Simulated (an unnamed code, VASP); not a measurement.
**WSe2 in VASP and in the unnamed code**

The input INCAR:

```
SYSTEM = WSe2
PREC = Accurate
ENCUT = 400
EDIFF = 1E-6
ISMEAR = 0
SIGMA = 0.04
LREAL = .False.
LASPH = .True.
NELM = 120
ALGO = Normal
ISIF = 2
LWAVE = .False.
LCHARG = .True.
LDIPOL = .True.
IDIPOL = 3
DIPOL = 0.5 0.5 0.379
GGA = PS
IVDW = 12
LELF = .True.
LVHAR = .True.
LVACPOTAV = .True.
NBANDS = 20
GGA_COMPAT = .False.
NELMDL = -8
```

The input KPOINTS:

```
Automatic mesh
0
Gamma
  12 12 1
  0 0 0
```

The input POSCAR:

```
WSe2
1.0
    3.2080241458      0.0000000000      0.0000000000
   -1.6040120729      2.7782304062      0.0000000000
    0.0000000000      0.0000000000     24.7600000000
Se W
2 1
Direct
    0.6666666667      0.3333333333      0.3108045971
    0.6666666667      0.3333333333      0.4473626756
    0.3333333333      0.6666666667      0.3792047314
```

Input for the unnamed code:

```yaml
crystal:
  lattice:
    - [3.2080241458, 0.0, 0.0]
    - [-1.6040120729, 2.7782304062, 0.0]
    - [0.0, 0.0, 24.76]
  atoms:
    - { symbol: Se, position: [0.6666666667, 0.3333333333, 0.3108045971] }
    - { symbol: W, position: [0.3333333333, 0.6666666667, 0.3792047314] }
    - { symbol: Se, position: [0.6666666667, 0.3333333333, 0.4473626756] }
basis:
  ecutwfc: 420
kpoints:
  mp_grid: { grid: [12, 12, 1] }
hamiltonian:
  xc: pbesol
  dispersion: d3bj
  pseudopotentials: { kind: paw, paw: { folder: soft_1 } }
scf:
  occupations: { method: gaussian, width: 0.04 }
  n_extra_bands: 7
  max_iter: 160
output:
  forces: true
  eigenvalues: true
  write_density: true
  write_potential: true
  elf: true
  volumetric_format: npy
efield:
  axis: 3
  dipole_correction: true
```

Alike in both runs: task single point; functional PBEsol; dispersion D3(BJ); k mesh 12 × 12 × 1; occupations gaussian, width 0.04 eV; no spin polarisation.

|  | VASP | unnamed code |
| --- | --- | --- |
| version | VASP 6.6.1 | unnamed code |
| potentials or method | VASP PAW PBE potentials, release 64 (Se, W_sv) | scalar-relativistic, plane waves, PAW |
| plane-wave cutoff (eV) | 400 | 420 |
| valence electrons in the cell | 26 | 46 |

```tsv
	VASP	unnamed code	unnamed code less VASP
gap on the k mesh at the Fermi level (eV)	1.60	1.60	-0.002
least direct gap on the mesh (eV)	1.95	1.96	+0.004
rms of the force components (eV/Å)	0.068	0.045	-0.0227
```

VASP's potentials were made for PBE, not for PBEsol, and the unnamed code warns of the same on its side. VASP's potentials hold 26 valence electrons a cell and the unnamed code's 46, so a difference there can come from the potentials and not from the codes. The unnamed code's warnings: xc potential rough in thin density.

Spin-orbit coupling is off throughout.

How long it took:

- unnamed code: 6.2 s of wall time on 2 threads of an Intel Xeon 6975P-C (Granite Rapids), started by `dft run input.yaml --threads 2 --pin off --max-ram 5120MiB --backend cpu --events-out ev --progress --plain --runs-dir out`.

Each time is that of a single run on a host shared with other jobs, which can slow it. A run may also have computed things that aren't shown. The unnamed code was a development build.
